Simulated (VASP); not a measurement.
# Al18W in VASP: further runs

The runs below take Al18W through single point, with PBE+D3(BJ).

Everything below comes from runs of VASP 6.6.1. Logs are shortened: lines on timing, memory, paths and dates and some standing lists are left out, and cuts for length are marked.

### 1 The cell of the first run

The cell holds a slab with vacuum, 19 atoms: a = 5.728 Å, b = 8.591 Å, c = 17.677 Å, α = 90.00°, β = 90.00°, γ = 60.00°.

### 2 Single point, PBE+D3(BJ)

Contents of INCAR:

```
  PREC = Accurate
  ENCUT = 520
  EDIFF = 1E-7
  ISMEAR = 0
  SIGMA = 0.1
  LREAL = Auto
  LASPH = True
  NELM = 100
  ALGO = Normal
  ISIF = 2
  LWAVE = False
  LCHARG = False
  GGA = PE
  IVDW = 12
  NBANDS = 49
```

Contents of KPOINTS:

```
Automatic mesh
0
Gamma
  4 3 1
```

Contents of POSCAR:

```
Al18W
1.0
    5.7275650000      0.0000000000      0.0000000000
    4.2956740000      7.4403250000      0.0000000000
    0.0000000000      0.0000000000     17.6765370000
Al W
18 1
Direct
    0.1666665958      0.1111111410      0.0565721668
    0.6666666831      0.1111111410      0.0565721668
    0.1666667458      0.4444444295      0.0565721668
    0.6666666585      0.4444444295      0.0565721668
    0.1666666204      0.7777778524      0.0565721668
    0.6666667077      0.7777778524      0.0565721668
   -0.1682888166      0.2233363462      0.1887798498
    0.3218140054      0.2311524026      0.1868112515
   -0.1771347751      0.5532963950      0.1972810059
    0.3256746531      0.5598693605      0.1918732159
   -0.1657687418      0.8839228125      0.1847009400
    0.3297253673      0.8887668213      0.1852872539
   -0.0228979333     -0.0057298572      0.3119674402
    0.5136139121      0.0029555161      0.3057863653
    0.0165450936      0.2990529312      0.3402215038
    0.4938165733      0.3406265183      0.3201030835
   -0.0057306553      0.6535737350      0.3264599282
    0.4832655858      0.6816969689      0.3345953452
    0.2727551786      0.9803218273      0.4136854973
```

Potentials or basis: VASP PAW PBE potentials, release 64 (Al, W_sv).

Run with:

```sh
> cat potpaw_PBE.64/Al/POTCAR potpaw_PBE.64/W_sv/POTCAR > POTCAR
> mpirun -np 1 vasp_std > vasp.out
```

OUTCAR:

```text
PREC = Accurate
   ENCUT = 520
   EDIFF = 1E-7
   ISMEAR = 0
   LREAL = Auto
   LASPH = True
   NELM = 100
   ISIF = 2
   GGA = PE
   IVDW = 12
 IVDW          = 12

 ion  position               nearest neighbor table
   1  0.167  0.111  0.057-  12 2.81   8 2.84   2 2.86   4 2.86   5 2.86   3 2.86   6 2.86   2 2.86
                             7 2.87
   2  0.667  0.111  0.057-  11 2.83   7 2.86   1 2.86   4 2.86   3 2.86   5 2.86   6 2.86   1 2.86
                             8 2.87
   3  0.167  0.444  0.057-   8 2.80   4 2.86   2 2.86   1 2.86   5 2.86   6 2.86   4 2.86  10 2.90
                             9 3.02
   4  0.667  0.444  0.057-   7 2.86   3 2.86   2 2.86   1 2.86   5 2.86   3 2.86   6 2.86  10 2.93
                             9 2.95
   5  0.167  0.778  0.057-  12 2.80  11 2.80   6 2.86   2 2.86   1 2.86   3 2.86   4 2.86   6 2.86
                            10 2.89
   6  0.667  0.778  0.057-  11 2.79  12 2.82   5 2.86   2 2.86   1 2.86   3 2.86   5 2.86   4 2.86
                             9 3.00
   7  0.832  0.223  0.189-  13 2.77   9 2.81   8 2.84   4 2.86   2 2.86  16 2.86  12 2.86   1 2.87
                             8 2.89  10 2.90  11 2.91  15 3.07
   8  0.322  0.231  0.187-  14 2.71   3 2.80   9 2.82  10 2.84   1 2.84   7 2.84   2 2.87  16 2.89
                             7 2.89  12 2.92  11 2.96  15 3.12
   9  0.823  0.553  0.197-  17 2.79   7 2.81   8 2.82  10 2.82  12 2.86  11 2.88  10 2.91   4 2.95
[... 4 lines left out ...]
                             9 2.88   7 2.91   8 2.96  17 3.04
  12  0.330  0.889  0.185-  14 2.76   5 2.80   1 2.81   6 2.82  10 2.84  13 2.84  11 2.86   9 2.86
                             7 2.86  11 2.87   8 2.92  18 3.06
  13  0.977  0.994  0.312-  19 2.43  14 2.62  11 2.72   7 2.77  15 2.78  18 2.83  12 2.84  16 2.88
                            17 2.89  14 3.11
  14  0.514  0.003  0.306-  19 2.42  13 2.62  11 2.67   8 2.71  12 2.76  15 2.78  16 2.86  18 2.90
                            17 2.91  13 3.11
  15  0.017  0.299  0.340-  19 2.71  14 2.78  13 2.78  16 2.85  16 2.95  17 2.99   7 3.07   8 3.12
                             9 3.16  18 3.18
  16  0.494  0.341  0.320-  17 2.78  10 2.79  15 2.85  14 2.86   7 2.86  13 2.88   8 2.89  18 2.91
                            15 2.95
  17  0.994  0.654  0.326-  16 2.78   9 2.79  18 2.82  13 2.89  10 2.90  14 2.91  18 2.93  15 2.99
                            11 3.04
  18  0.483  0.682  0.335-  19 2.63  17 2.82  13 2.83  14 2.90  16 2.91  17 2.93   9 2.96  10 3.04
                            12 3.06  15 3.18
  19  0.273  0.980  0.414-  14 2.42  13 2.43  18 2.63  15 2.71

  LATTYP: Found a simple monoclinic cell.
 ALAT       =     5.7275650000
 B/A-ratio  =     3.0862219809
 C/A-ratio  =     1.3228756151
 COS(beta)  =    -0.1889822093

  Lattice vectors:

 A1 = (   5.7275650000,   0.0000000000,   0.0000000000)
 A2 = (   0.0000000000,   0.0000000000, -17.6765370000)
 A3 = (  -1.4318910000,   7.4403250000,   0.0000000000)

Analysis of symmetry for initial positions (statically):
[... 157 lines left out ...]
   EFERMI_NEDOS =   21; number of points for ismear=-14 and -15
   IALGO  =     38    algorithm
   IMIX   =      4    mixing-type and parameters
     AMIX     =   0.40;   BMIX     =  1.00
     AMIX_MAG =   1.60;   BMIX_MAG =  1.00
  volume/ion in A,a.u.               =      39.65       267.55
  Fermi-wavevector in a.u.,A,eV,Ry     =   0.734387  1.387790  7.337945  0.539324
  Thomas-Fermi vector in A             =   1.827327
   LORBIT       =      0    0 simple, 1 ext, 2 COOP (PROOUT), +10 PAW based schemes
   GGA     = PE    functional components
   LHFCALC =     F    Hartree Fock is set to
   AEXX    =    0.0000 exact exchange contribution
   IVDW    =    12    specifies the selected vdW correction
   LEPSILON=     F    determine dielectric tensor
   LRPA    =     F    only Hartree local field effects (RPA)
 non-spin polarized calculation
 Gauss-broadening in eV      SIGMA  =   0.10
  energy-cutoff  :      520.00
  volume of cell :      753.28
 maximum number of plane-waves:     20302
 NGX is ok and might be reduce to    48

 number of electron      67.9999999 magnetization

 Free energy of the ion-electron system (eV)
  ---------------------------------------------------
  ext. energy  EPLUGINS =         0.00000000
  ---------------------------------------------------
  free energy    TOTEN  =       -71.59534308 eV

  energy without entropy =      -71.53375431  energy(sigma->0) =      -71.56454870

 E-fermi :   1.1060     XC(G=0):  -5.4489

 val. band max:        1.0960690977   @ k =   0.2500  -0.0000   0.0000
 cond. band min:       1.1090391486   @ k =   0.5000  -0.0000   0.0000
 fundamental gap:      0.0129700509
 Fermi energy:         1.1060318579

 k-point     1 :       0.0000    0.0000    0.0000
  band No.  band energies     occupation
      1     -72.2425      2.00000
      2     -36.5985      2.00000
      3     -36.5017      2.00000
      4     -36.4383      2.00000
      5      -9.2994      2.00000
      6      -7.6424      2.00000
[... 332 lines left out ...]
     45       3.3436      0.00000
     46       3.4376      0.00000
 [bands above 46 left out]

------------------------ aborting loop because EDIFF is reached ----------------------------------------

 Edisp (eV)   -4.58225

 E8    (eV) :    -2.1465

  FORCE on cell =-STRESS in cart. coord.  units (eV):
  Direction    XX          YY          ZZ          XY          YZ          ZX
  --------------------------------------------------------------------------------------
  -------------------------------------------------------------------------------------
  Total      -8.42714   -16.01730    -0.30246     0.21184    -0.27949     0.06734
  in kB     -17.92386   -34.06754    -0.64331     0.45057    -0.59446     0.14324
  external pressure =      -17.54 kB  Pullay stress =        0.00 kB

 VOLUME and BASIS-vectors are now :
 -----------------------------------------------------------------------------
  energy-cutoff  :      520.00
  volume of cell :      753.28
      direct lattice vectors                 reciprocal lattice vectors
     5.727565000  0.000000000  0.000000000     0.174594265 -0.100802054  0.000000000
     4.295674000  7.440325000  0.000000000     0.000000000  0.134402731  0.000000000
     0.000000000  0.000000000 17.676537000     0.000000000  0.000000000  0.056572167

 POSITION                                       TOTAL-FORCE (eV/Angst)
 -----------------------------------------------------------------------------------
      1.43189      0.82670      1.00000         0.070420      0.044032     -0.034640
      4.29567      0.82670      1.00000        -0.084757      0.100136      0.030107
      2.86378      3.30681      1.00000         0.056578      0.016283      0.124750
      5.72757      3.30681      1.00000        -0.040390      0.095635      0.106307
      4.29567      5.78692      1.00000         0.056260     -0.177740     -0.119872
      7.15946      5.78692      1.00000        -0.073160     -0.044371     -0.063946
[... 11 lines left out ...]
      5.69628      5.07205      5.91449        -0.007020     -0.018432     -0.022748
      5.77337      7.29391      7.31253        -0.004569     -0.049934     -0.002775
 -----------------------------------------------------------------------------------
    total drift:                               -0.000455      0.010593     -0.007463

  FREE ENERGIE OF THE ION-ELECTRON SYSTEM (eV)
  ---------------------------------------------------
  free  energy   TOTEN  =       -76.1775958605 eV

  energy  without entropy=      -76.1160070867  energy(sigma->0) =      -76.14680147
```

stdout:

```text
POSCAR found type information on POSCAR AlW
 POSCAR found :  2 types and      19 ions
 scaLAPACK will be used
 LDA part: xc-table for (Slater+PW92), standard interpolation
 POSCAR, INCAR and KPOINTS ok, starting setup
 FFT: planning ... GRIDC
 FFT: planning ... GRID_SOFT
 FFT: planning ... GRID
 WAVECAR not read
 entering main loop
```

It took 6.8 min on 1 thread of AMD EPYC 9R45 (Zen 5), shared host; peak memory 0.82 GiB.

Results:

```
Free energy                : -76.1776 eV
Largest force              : 0.222 eV/Å
Band gap on the k mesh     : zero (bands 34 and 35 overlap by 0.40 eV)
Dispersion energy per atom : -0.241 eV
```

Forces in eV/Å, atoms in the order of the input:
```
Al   0.070  0.044 -0.035
Al  -0.085  0.100  0.030
Al   0.057  0.016  0.125
Al  -0.040  0.096  0.106
Al   0.056 -0.178 -0.120
Al  -0.073 -0.044 -0.064
Al   0.000 -0.001 -0.002
Al   0.002  0.005  0.002
Al  -0.001  0.001 -0.002
Al  -0.001  0.007 -0.012
Al  -0.006 -0.001 -0.004
Al   0.003  0.002  0.002
Al  -0.010  0.001  0.007
Al  -0.012  0.011  0.006
Al   0.022 -0.010  0.005
Al   0.035  0.019 -0.022
Al  -0.006  0.000  0.003
Al  -0.007 -0.018 -0.023
W   -0.005 -0.050 -0.003
```

Caveat: there is no dipole correction, which matters where the two faces differ; spin-orbit coupling is left out, which moves the levels of the heavy elements.

### 3 Single point, PBE+D3(BJ)

Contents of INCAR:

```
ALGO     = Normal         # electronic algorithm
EDIFF    = 1E-6           # SCF threshold, eV
ENCUT    = 520            # plane-wave cutoff, eV
GGA      = PE             # functional
ISIF     = 2              # what is computed and relaxed
ISMEAR   = 0              # smearing method
IVDW     = 12             # dispersion correction
LASPH    = True           # aspherical terms in the spheres
LCHARG   = False          # write CHGCAR
LREAL    = Auto         
LWAVE    = False          # write WAVECAR
NBANDS   = 49             # bands
NELM     = 80             # most SCF steps
PREC     = Accurate       # precision mode
SIGMA    = 0.1            # smearing width, eV
```

Contents of KPOINTS:

```
k-points
0
Gamma
  4 3 1
```

Contents of POSCAR:

```
Al18W
1.0
    5.7275650000      0.0000000000      0.0000000000
    4.2956740000      7.4403250000      0.0000000000
    0.0000000000      0.0000000000     17.6765370000
Al W
18 1
Direct
    0.1666665958      0.1111111410      0.0565721668
    0.6666666831      0.1111111410      0.0565721668
    0.1666667458      0.4444444295      0.0565721668
    0.6666666585      0.4444444295      0.0565721668
    0.1666666204      0.7777778524      0.0565721668
    0.6666665331      0.7777778524      0.0565721668
   -0.1763021910      0.2239195196      0.1917412330
    0.3203790380      0.2292721084      0.1844230575
   -0.1751690148      0.5532537893      0.1984154476
    0.3338819210      0.5539143787      0.1963932189
   -0.1476804213      0.8799080685      0.1839221676
    0.3326701985      0.8853364604      0.1843349747
   -0.0179464866      0.0011662125      0.3183021086
    0.5246523415     -0.0080109404      0.2979783880
   -0.0504158398      0.3310020732      0.3359282421
    0.4546585401      0.3205377453      0.3315444083
    0.0042432495      0.6590198681      0.3245322882
    0.4750428285      0.7045381754      0.3460186234
    0.2726395352      1.0379659491      0.4123890330
```

Potentials or basis: VASP PAW PBE potentials, release 64 (Al, W_sv).

Run with:

```sh
> cat potpaw_PBE.64/Al/POTCAR potpaw_PBE.64/W_sv/POTCAR > POTCAR
> mpirun -np 1 vasp_std > vasp.out
```

It took 6.9 min on 1 thread of AMD EPYC 9R45 (Zen 5), shared host; peak memory 0.82 GiB.

The run converged. Its results:

| Property | Result |
| --- | --- |
| Free energy | -76.0368 eV |
| Largest force | 0.250 eV/Å |
| Band gap on the k mesh | zero (bands 34 and 35 overlap by 0.36 eV) |
| Dispersion energy per atom | -0.240 eV |

Forces on the atoms (eV/Å):
```
Al   0.029  0.015 -0.058
Al  -0.040  0.080 -0.004
Al   0.022  0.061  0.102
Al  -0.039  0.066  0.157
Al   0.105 -0.169 -0.151
Al  -0.080 -0.048 -0.044
Al   0.001 -0.001 -0.004
Al  -0.002  0.002 -0.005
Al   0.000  0.001 -0.003
Al   0.004  0.001 -0.006
Al  -0.006  0.000  0.001
Al   0.000 -0.004 -0.003
Al  -0.007  0.012  0.016
Al   0.012  0.002 -0.009
Al   0.003  0.001  0.001
Al  -0.007 -0.005  0.007
Al   0.003 -0.001  0.003
Al   0.001 -0.019 -0.004
W    0.000  0.005  0.004
```

Levels at points of the mesh, in eV from the Fermi level:
| k point | band 30 | band 31 | band 32 | band 33 | band 34 | band 35 | band 36 | band 37 | band 38 | band 39 |
| --- | --- | --- | --- | --- | --- | --- | --- | --- | --- | --- |
| (0.00, 0.00, 0.00) | -0.85 | -0.71 | -0.68 | -0.47 | -0.24 | -0.17 | 0.22 | 0.36 | 0.55 | 0.58 |
| (0.50, 0.00, 0.00) | -0.80 | -0.74 | -0.68 | -0.24 | 0.13 | 0.21 | 0.36 | 0.51 | 1.11 | 1.18 |

Caveat: there is no dipole correction, which matters where the two faces differ; spin-orbit coupling is left out, which moves the levels of the heavy elements.

(Part 1 of 2 ends here.)

The gap in the log of VASP goes by the Fermi energy; the results here count the filled bands.